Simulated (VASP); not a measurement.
Input of a VASP 6.6.1 run:

File INCAR:

```
  ALGO = Normal
  EDIFF = 1E-6
  ENCUT = 520
  GGA = PS
  ISIF = 2
  ISMEAR = -1
  LASPH = T
  LCHARG = F
  LREAL = F
  LWAVE = F
  NBANDS = 37
  NELM = 60
  PREC = Accurate
  SIGMA = 0.03
```

File KPOINTS:

```
k-points
0
Gamma
  6 6 4
```

The input POSCAR:

```
MgBi2Se4
1.0
    7.2882137709     -2.0266540760     -0.0332781110
    7.2882137709      2.0266540760     -0.0332781110
   -3.2287908967      0.0000000000      6.3907338970
Mg Bi Se
1 2 4
Direct
    0.0000000000      0.0000000000      0.0000000000
    0.2697883710      0.2697883710      0.2826115097
    0.7302116290      0.7302116290      0.7173884903
    0.3791806329      0.3791806329      0.0238435893
    0.6208193671      0.6208193671      0.9761564107
    0.1113402706      0.1113402706      0.4330674669
    0.8886597294      0.8886597294      0.5669325331
```

Potentials or basis: VASP PAW PBE potentials, release 64 (Mg, Bi_d, Se).

Launch:

```sh
$ cat potpaw_PBE.64/Mg/POTCAR potpaw_PBE.64/Bi_d/POTCAR potpaw_PBE.64/Se/POTCAR > POTCAR
$ mpirun -np 1 vasp_std > vasp.out
```

Problem. What does it give for the largest force?

Solution. 0.017 eV/Å.

Problem. What does it give for the band gap on the k mesh?

Solution. 0.77 eV (least direct gap 0.98 eV).

Problem. Predict the pressure.

Solution. 0.0 GPa.

Forces in eV/Å, atoms in the order of the input:
```
Mg   0.000  0.000  0.000
Bi  -0.001  0.000 -0.006
Bi   0.001  0.000  0.006
Se   0.017  0.000  0.001
Se  -0.017  0.000 -0.001
Se  -0.011  0.000 -0.014
Se   0.011  0.000  0.014
```

Caveat: the PAW data sets were made with another functional, which shifts forces and pressure a little; spin-orbit coupling is left out, which moves the levels of the heavy elements. A k mesh can miss the band edges.

The PBEsol single point behind this (7 atoms in its input) took 17 min of wall time on one MPI rank of AMD EPYC 7R43 (Zen 3). The host was shared with other jobs, which can slow a run.
